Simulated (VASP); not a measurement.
# NaCl (Pm-3m) in VASP: further runs

The runs below take NaCl through vibrations by perturbation theory, with PBE, LDA.

Everything below comes from runs of VASP 6.6.1. Logs are shortened: lines on timing, memory, paths and dates and some standing lists are left out, and cuts for length are marked.

### Step 1. The cell of the first run

It takes space group Pm-3m (No. 221, cubic). The conventional cell has a = 3.502 Å, b = 3.502 Å, c = 3.502 Å, α = 90.00°, β = 90.00°, γ = 90.00°. Cl (site symmetry m-3m) has 8 Na at 3.03 Å and 6 Cl at 3.50 Å within 4.0 Å. Na (site symmetry m-3m) has 8 Cl at 3.03 Å and 6 Na at 3.50 Å within 4.0 Å.

### Step 2. Vibrations by perturbation theory, PBE

INCAR reads:

```
PREC = Accurate ; ENCUT = 500
EDIFF = 1E-8 ; ISMEAR = -1
SIGMA = 0.05 ; LREAL = False
LASPH = True ; NELM = 120
ALGO = Normal ; ISIF = 2
LWAVE = False ; LCHARG = False
GGA = PE ; IBRION = 8
NSW = 1 ; GGA_COMPAT = False
```

KPOINTS reads:

```
regular mesh
0
Gamma
  6 6 6
```

POSCAR reads:

```
NaCl
1.0
    3.5021900000      0.0000000000      0.0000000000
    0.0000000000      3.5021900000      0.0000000000
    0.0000000000      0.0000000000      3.5021900000
Cl Na
1 1
Direct
    0.5000000000      0.5000000000      0.5000000000
    0.0000000000      0.0000000000      0.0000000000
```

Potentials or basis: VASP PAW PBE potentials, release 64 (Cl, Na_pv).

The run is started by

```
$ cat potpaw_PBE.64/Cl/POTCAR potpaw_PBE.64/Na_pv/POTCAR > POTCAR
$ mpirun -np 1 vasp_std > vasp.out
```

OUTCAR:

```text
PREC = Accurate
   ENCUT = 500
   EDIFF = 1E-8
   ISMEAR = -1
   LREAL = False
   LASPH = True
   NELM = 120
   ISIF = 2
   GGA = PE
   IBRION = 8
   NSW = 1

 ion  position               nearest neighbor table
   1  0.500  0.500  0.500-
   2  0.000  0.000  0.000-

  LATTYP: Found a simple cubic cell.
 ALAT       =     3.5021900000

  Lattice vectors:

 A1 = (   3.5021900000,   0.0000000000,   0.0000000000)
 A2 = (   0.0000000000,   3.5021900000,   0.0000000000)
 A3 = (   0.0000000000,   0.0000000000,   3.5021900000)

Analysis of symmetry for initial positions (statically):
=====================================================================
 Subroutine PRICEL returns:
 Original cell was already a primitive cell.

 Routine SETGRP: Setting up the symmetry group for a
 simple cubic supercell.

 Subroutine GETGRP returns: Found 48 space group operations
 (whereof 48 operations were pure point group operations)
 out of a pool of 48 trial point group operations.

The static configuration has the point symmetry O_h .

Analysis of symmetry for dynamics (positions and initial velocities):
=====================================================================
 Subroutine PRICEL returns:
 Original cell was already a primitive cell.

 Routine SETGRP: Setting up the symmetry group for a
 simple cubic supercell.

 Subroutine GETGRP returns: Found 48 space group operations
 (whereof 48 operations were pure point group operations)
 out of a pool of 48 trial point group operations.

The dynamic configuration has the point symmetry O_h .

 Subroutine INISYM returns: Found 48 space group operations
 (whereof 48 operations are pure point group operations),
 and found     1 'primitive' translations

----------------------------------------------------------------------------------------

                                     Primitive cell

  volume of cell :      42.9555
[... 429 lines left out ...]
  external PRESSURE =       0.3401295 kB  Pullay stress =       0.0000000 kB

 VOLUME and BASIS-vectors are now :
 -----------------------------------------------------------------------------
  energy-cutoff  :      500.00
  volume of cell :       42.96
      direct lattice vectors                 reciprocal lattice vectors
     3.502190000  0.000000000  0.000000000     0.285535622  0.000000000  0.000000000
     0.000000000  3.502190000  0.000000000     0.000000000  0.285535622  0.000000000
     0.000000000  0.000000000  3.502190000     0.000000000  0.000000000  0.285535622

 POSITION                                       TOTAL-FORCE (eV/Angst)
 -----------------------------------------------------------------------------------
      1.75110      1.75110      1.75110         0.000000      0.000000      0.000000
      0.00000      0.00000      0.00000         0.000000      0.000000      0.000000
 -----------------------------------------------------------------------------------
    total drift:                               -0.000000      0.000000      0.000000

  FREE ENERGIE OF THE ION-ELECTRON SYSTEM (eV)
  ---------------------------------------------------
  free  energy   TOTEN  =        -6.4682771984 eV

  energy  without entropy=       -6.4682771984  energy(sigma->0) =       -6.46827720

[... ionic steps 2 to 3 ...]

--------------------------------------- Ionic step        4  -------------------------------------------

------------------------ aborting loop because EDIFF is reached ----------------------------------------

[... ionic steps 5 to 6 ...]

--------------------------------------- Ionic step        7  -------------------------------------------

 Free energy of the ion-electron system (eV)
  ---------------------------------------------------
  ---------------------------------------------------
  free energy    TOTEN  =        -0.16174582 eV

  energy without entropy =       -0.16174582

------------------------ aborting loop because EDIFF is reached ----------------------------------------

 INTERNAL STRAIN TENSOR  FOR ION    2  DIRECTION 1   (eV/Angst):
 -----------------------------------------------------------------------------
     0.00195  0.00000 -0.00000
     0.00000 -0.00053 -0.00000
    -0.00000 -0.00000 -0.00053

 INTERNAL STRAIN TENSOR FOR ION    2 for displacements in x,y,z  (eV/Angst):
          X           Y           Z          XY          YZ          ZX
  --------------------------------------------------------------------------------
  x     0.00000     0.00000     0.00000     0.00000     0.00000     0.00000
  y     0.00000     0.00000     0.00000     0.00000     0.00000     0.00000
  z     0.00000     0.00000     0.00000     0.00000     0.00000     0.00000

 SECOND DERIVATIVES (NOT SYMMETRIZED)
 ------------------------------------
               1X          1Y          1Z          2X          2Y          2Z
  1X    -0.334999   -0.000000    0.000000    0.334999    0.000000   -0.000000
  1Y    -0.000000   -0.334999    0.000000    0.000000    0.334999   -0.000000
  1Z     0.000000    0.000000   -0.334999   -0.000000   -0.000000    0.334999
  2X     0.300839    0.000000    0.000000   -0.300839   -0.000000   -0.000000
  2Y     0.000000    0.300839   -0.000000   -0.000000   -0.300839    0.000000
  2Z    -0.000000   -0.000000    0.300839    0.000000    0.000000   -0.300839

 Eigenvectors and eigenvalues of the dynamical matrix
 ----------------------------------------------------

   1 f  =    2.347631 THz    14.750602 2PiTHz   78.308550 cm-1     9.709018 meV
             X         Y         Z           dx          dy          dz
      1.751095  1.751095  1.751095     0.000000    0.000000   -0.647632
      0.000000  0.000000  0.000000    -0.000000    0.000000    0.761954
[... 21 lines left out ...]
   6 f/i=    0.062283 THz     0.391338 2PiTHz    2.077552 cm-1     0.257584 meV
             X         Y         Z           dx          dy          dz
      1.751095  1.751095  1.751095    -0.000799   -0.167492   -0.743316
      0.000000  0.000000  0.000000    -0.000679   -0.142362   -0.631790

--------------------------------------------------------------------------------------------------------

 ELASTIC MODULI CONTR FROM IONIC RELAXATION (kBar)
 Direction    XX          YY          ZZ          XY          YZ          ZX
 --------------------------------------------------------------------------------
 XX           0.0000      0.0000      0.0000      0.0000      0.0000      0.0000
 YY           0.0000      0.0000      0.0000      0.0000      0.0000      0.0000
 ZZ           0.0000      0.0000      0.0000      0.0000      0.0000      0.0000
 XY           0.0000      0.0000      0.0000      0.0000      0.0000      0.0000
 YZ           0.0000      0.0000      0.0000      0.0000      0.0000      0.0000
 ZX           0.0000      0.0000      0.0000      0.0000      0.0000      0.0000
 --------------------------------------------------------------------------------
```

OSZICAR:

```text
N       E                     dE             d eps       ncg     rms          rms(c)
DAV:   1     0.949237536872E+02    0.94924E+02   -0.71360E+03   440   0.127E+03
DAV:   2     0.170518383046E+01   -0.93219E+02   -0.87167E+02   514   0.279E+02
DAV:   3    -0.654321677559E+01   -0.82484E+01   -0.81995E+01   497   0.816E+01
DAV:   4    -0.672084655069E+01   -0.17763E+00   -0.17731E+00   518   0.131E+01
[... 44 lines left out ...]
RMM:   8    -0.161745710551E+00   -0.10012E-05   -0.29356E-09  1754   0.682E-04    0.124E-04
RMM:   9    -0.161745825370E+00   -0.11482E-06    0.98059E-09  1803   0.371E-04    0.225E-05
RMM:  10    -0.161745836813E+00   -0.11443E-07    0.14152E-08  1865   0.164E-04    0.125E-05
RMM:  11    -0.161745823135E+00    0.13678E-07    0.72220E-09  1803   0.929E-05    0.349E-06
RMM:  12    -0.161745824293E+00   -0.11578E-08    0.41325E-09  1819   0.554E-05    0.265E-06
 Linear response finished
```

stdout:

```text
POSCAR found type information on POSCAR ClNa
 POSCAR found :  2 types and       2 ions
 scaLAPACK will be used
 LDA part: xc-table for (Slater+PW92), standard interpolation
 POSCAR, INCAR and KPOINTS ok, starting setup
 FFT: planning ... GRIDC
 FFT: planning ... GRID_SOFT
 FFT: planning ... GRID
 WAVECAR not read
 entering main loop
 Linear response reoptimize wavefunctions to high precision
 Linear response DOF=           2
 Linear response progress:
 first order change of Fermi-energy   0.15054E-03
 force on displaced ion       1 direction 1 :  -0.335   0.000  -0.000
 Linear response progress:
 first order change of Fermi-energy   0.11669E-03
 force on displaced ion       2 direction 1 :  -0.301   0.000  -0.000
 Linear response finished
```

Run time: 53 s. Hardware: 1 thread of AMD EPYC 7R13 (Zen 3), shared host; peak memory 0.17 GiB.

Results:

| Property | Result |
| --- | --- |
| Highest phonon frequency at Γ, LO-TO splitting left out | 78 cm⁻¹ |

Phonon frequencies in cm⁻¹ (negative: imaginary):
```tsv
q point	frequencies
(0.000, 0.000, 0.000)	-2 -2 -2 78 78 78
```

### Step 3. Vibrations by perturbation theory, LDA

INCAR reads:

```
SYSTEM = NaCl
  PREC = Accurate
  ENCUT = 1130
  EDIFF = 1E-8
  ISMEAR = 0
  SIGMA = 0.01
  LREAL = .FALSE.
  LASPH = .TRUE.
  NELM = 120
  ALGO = Normal
  ISIF = 2
  LWAVE = .FALSE.
  LCHARG = .FALSE.
  GGA = CA
  NBANDS = 15
  IBRION = 8
  NSW = 1
  LEPSILON = .TRUE.
  GGA_COMPAT = .FALSE.
```

KPOINTS reads:

```
Automatic mesh
0
G
  6 6 6
  0 0 0
```

POSCAR is that of step 2.

Potentials or basis: VASP PAW LDA potentials, release 64 (Cl, Na_sv).

The run is started by

```
$ cat potpaw_LDA.64/Cl/POTCAR potpaw_LDA.64/Na_sv/POTCAR > POTCAR
$ mpirun -np 1 vasp_std > vasp.out
```

OUTCAR:

```text
SYSTEM = NaCl
   PREC = Accurate
   ENCUT = 1130
   EDIFF = 1E-8
   ISMEAR = 0
   LREAL = .FALSE.
   LASPH = .TRUE.
   NELM = 120
   ISIF = 2
   GGA = CA
   IBRION = 8
   NSW = 1
   LEPSILON = .TRUE.

 ion  position               nearest neighbor table
   1  0.500  0.500  0.500-
   2  0.000  0.000  0.000-

  LATTYP: Found a simple cubic cell.
 ALAT       =     3.5021900000
[... 681 lines left out ...]
      1.751095  1.751095  1.751095    -0.000000   -0.596468    0.000000
      0.000000  0.000000  0.000000    -0.000000    0.802637    0.000000
[... 21 lines left out ...]
   6 f/i=    0.057854 THz     0.363507 2PiTHz    1.929799 cm-1     0.239265 meV
             X         Y         Z           dx          dy          dz
      1.751095  1.751095  1.751095    -0.000000   -0.000000   -0.802637
      0.000000  0.000000  0.000000     0.000000    0.000000   -0.596468

--------------------------------------------------------------------------------------------------------

 MACROSCOPIC STATIC DIELECTRIC TENSOR IONIC CONTRIBUTION
 ------------------------------------------------------
          48.801997     0.000000     0.000000
           0.000000    48.801997     0.000000
           0.000000     0.000000    48.801997
 ------------------------------------------------------

 ELASTIC MODULI CONTR FROM IONIC RELAXATION (kBar)
 Direction    XX          YY          ZZ          XY          YZ          ZX
 --------------------------------------------------------------------------------
 XX           0.0000      0.0000      0.0000      0.0000      0.0000      0.0000
 YY           0.0000      0.0000      0.0000      0.0000      0.0000      0.0000
 ZZ           0.0000      0.0000      0.0000      0.0000      0.0000      0.0000
 XY           0.0000      0.0000      0.0000      0.0000      0.0000      0.0000
 YZ           0.0000      0.0000      0.0000      0.0000      0.0000      0.0000
 ZX           0.0000      0.0000      0.0000      0.0000      0.0000      0.0000
 --------------------------------------------------------------------------------

 PIEZOELECTRIC TENSOR IONIC CONTR  for field in x, y, z        (C/m^2)
          XX          YY          ZZ          XY          YZ          ZX
  --------------------------------------------------------------------------------
  x     0.00000     0.00000     0.00000     0.00000     0.00000     0.00000
  y     0.00000     0.00000     0.00000     0.00000     0.00000     0.00000
  z     0.00000     0.00000     0.00000     0.00000     0.00000     0.00000
```

stdout:

```text
POSCAR found type information on POSCAR ClNa
 POSCAR found :  2 types and       2 ions
 scaLAPACK will be used
 LDA part: xc-table for (Slater(with rela. corr.)+CA(PZ))
 , standard interpolation
 POSCAR, INCAR and KPOINTS ok, starting setup
 FFT: planning ... GRIDC
 FFT: planning ... GRID_SOFT
 FFT: planning ... GRID
 WAVECAR not read
 entering main loop
[... 23 lines left out ...]
  Direction:   3
 dielectric tensor                  component  3 :    -0.073    -0.108     2.817
 Linear response DOF=           2
 Linear response progress:
 first order change of Fermi-energy   0.81840E-04
 force on displaced ion       1 direction 1 :  -0.114  -0.000   0.000
 Born effective charge ion    1 direction 1 :  -1.205   0.000   0.000
 Linear response progress:
 first order change of Fermi-energy   0.90269E-04
 force on displaced ion       2 direction 1 :  -0.134  -0.000   0.000
 Born effective charge ion    2 direction 1 :   1.196   0.000   0.000
 Born effective charges drift removed
 Linear response finished
```

Run time: 9.6 min. Hardware: 1 thread of Intel Xeon Platinum 8259CL at 2.50GHz (Skylake/Cascade Lake), shared host; peak memory 0.39 GiB.

What came out:

| Property | Result |
| --- | --- |
| Electronic dielectric tensor (diagonal) | 2.82 |
| Born charges (mean of the diagonal) | Cl -1.20; Na +1.20 e |
| Highest phonon frequency at Γ, LO-TO splitting left out | 50 cm⁻¹ |

Phonon frequencies in cm⁻¹ (negative: imaginary):
```tsv
q point	frequencies
(0.000, 0.000, 0.000)	-2 -2 -2 50 50 50
```

Electronic dielectric tensor:
```
2.82 0.00 0.00
0.00 2.82 0.00
0.00 0.00 2.82
```

Born effective charge tensors (e):
atom 1, Cl
```
-1.20  0.00  0.00
 0.00 -1.20  0.00
 0.00  0.00 -1.20
```
atom 2, Na
```
1.20 0.00 0.00
0.00 1.20 0.00
0.00 0.00 1.20
```

Caveat: the cell stands under pressure or tension, which shifts response properties.
